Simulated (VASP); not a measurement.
The system is Ta2N.

```
Ta N
1.0
     3.11286    0.00000    0.00000
    -1.55643    2.69582    0.00000
     0.00000    0.00000    4.86984
Ta N
2 1
Cartesian
  0.0000 1.7972 1.2404
  1.5564 0.8986 3.6294
  0.0000 0.0000 0.0000
```

Base run:

| Quantity | Value |
| --- | --- |
| Program | VASP 6.6.1 |
| Functional | r2SCAN |
| Potentials or basis | VASP PAW PBE potentials, release 64 (Ta_sv_GW, N) |
| Cutoff | 770 eV |
| k mesh | 10 × 10 × 6 |
| Occupations | fermi-dirac, width 0.05 eV |
| Spin | no spin polarisation |

Its results: band gap on the k mesh zero (an odd number of electrons rules out a gap without spin polarisation); pressure -5.5 GPa; largest force 0.144 eV/Å.

**Question.** The run is repeated on the same cell with these changes: hubbard terms from none to Ta d U = 2.0 eV. What comes out?

**Answer.** Band gap on the k mesh zero (an odd number of electrons rules out a gap without spin polarisation); pressure 0.2 GPa; largest force 0.371 eV/Å.

Caveats: the PAW data sets were made with another functional, which shifts forces and pressure a little; spin-orbit coupling is left out, which moves the levels of the heavy elements; the cell stands under tension (at least some runs); U without spin polarisation on a metal has little footing (at least some runs).

Wall-clock times with 3 atoms in the input: r2SCAN single point, 4.2 min on one MPI rank of Intel Xeon 6975P-C (Granite Rapids); r2SCAN+U single point, 4.7 min on one MPI rank of Intel Xeon Platinum 8559C (Emerald Rapids). Launch command: `mpirun -np 1 vasp_std > vasp.out`. The times give a sense of scale, and aren't a controlled comparison. The hosts were shared, so the times are rough.
